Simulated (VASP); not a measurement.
Input of a VASP 6.6.1 run:

File INCAR:

```
SYSTEM = MoRu3W
PREC = Accurate
ENCUT = 500
EDIFF = 1E-6
ISMEAR = 0
SIGMA = 0.1
LREAL = .False.
LASPH = .True.
NELM = 120
ALGO = Normal
ISIF = 2
LWAVE = .False.
LCHARG = .True.
GGA = PE
LELF = .True.
LVHAR = .True.
NBANDS = 43
GGA_COMPAT = .False.
```

KPOINTS

```
Automatic mesh
0
Gamma
  4 4 4
  0 0 0
```

The input POSCAR:

```
MoRu3W
1.0
    4.5336659629      0.0000000000      0.0000000000
    0.0000000000      4.5336659629      0.0000000000
    0.0000000000      0.0000000000      4.5336659629
Mo Ru W
1 3 1
Direct
    0.0000000000      0.0000000000      0.0000000000
    0.0000000000      0.5000000000      0.0000000000
    0.0000000000      0.0000000000      0.5000000000
    0.5000000000      0.0000000000      0.0000000000
    0.5000000000      0.5000000000      0.5000000000
```

Potentials or basis: VASP PAW PBE potentials, release 64 (Mo_sv, Ru_pv, W_sv).

The run is started by

```sh
$ cat potpaw_PBE.64/Mo_sv/POTCAR potpaw_PBE.64/Ru_pv/POTCAR potpaw_PBE.64/W_sv/POTCAR > POTCAR
$ mpirun -np 1 vasp_std > vasp.out
```

(1) Predict the band gap on the k mesh.

(2) Predict the pressure.

Results:

(1) zero (bands 35 and 36 overlap by 0.88 eV).

(2) 0.7 GPa.

Caveat: spin-orbit coupling is left out, which moves the levels of the heavy elements.

Time and hardware: the PBE single point behind this (5 atoms in its input) took 53 s of wall time on one MPI rank of Intel Xeon 8481C. The host was shared with other jobs.
